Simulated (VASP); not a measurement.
Wanted: the native input for a VASP 6.6.1 run.

| Item | Value |
| --- | --- |
| Task | single point |
| Functional | PBEsol |
| Potentials or basis | VASP PAW PBE potentials, release 64 (Hf_pv, Si) |
| Cutoff | 520 eV |
| k mesh | 2 × 2 × 2 |
| Occupations | gaussian, width 0.1 eV |
| Spin | no spin polarisation |
| Dipole correction | no |
| Further INCAR settings | ALGO = Normal; EDIFF = 1e-07; NBANDS = 33 |

The structure of Hf2Si lies in POSCAR:

```
Hf2Si
1.0
   -3.2558375624      3.2671089426      2.5817996185
    3.2696721442     -3.3036578502      2.6456923626
    3.2288684760      3.2766887639     -2.6281483337
Hf Si
4 2
Direct
    0.8375838124      0.6477639333      0.5011960718
    0.3444512279      0.8354640466      0.1810520348
    0.1611596586      0.3447014338      0.4963448871
    0.6450144328      0.1585558437      0.8048570565
    0.7609973863      0.7628270325      0.0135526970
    0.2570214359      0.2521287571     -0.0085572422
```

The input as run:

INCAR

```
SYSTEM = Hf2Si
PREC = Accurate
ENCUT = 520
EDIFF = 1E-7
ISMEAR = 0
SIGMA = 0.1
LREAL = .FALSE.
LASPH = .TRUE.
NELM = 60
ALGO = Normal
ISIF = 2
LWAVE = .FALSE.
LCHARG = .FALSE.
GGA = PS
NBANDS = 33
```

KPOINTS

```
regular mesh
0
G
  2 2 2
  0 0 0
```

Potentials or basis: VASP PAW PBE potentials, release 64 (Hf_pv, Si).

Launch:

```sh
$ cat potpaw_PBE.64/Hf_pv/POTCAR potpaw_PBE.64/Si/POTCAR > POTCAR
$ mpirun -np 1 vasp_std > vasp.out
```

It gave:

| Item | Value |
| --- | --- |
| Pressure | -3.0 GPa |
| Largest force | 0.999 eV/Å |
| Band gap on the k mesh | zero (bands 24 and 25 overlap by 0.27 eV) |

Caveat: the k points lie up to 0.76 Å⁻¹ apart; the PAW data sets were made with another functional, which shifts forces and pressure a little; spin-orbit coupling is left out, which moves the levels of the heavy elements.

It took 20 s on 1 thread of Intel(R) Xeon(R) 6975P-C (Granite Rapids), on a shared host, peak memory 0.23 GiB.
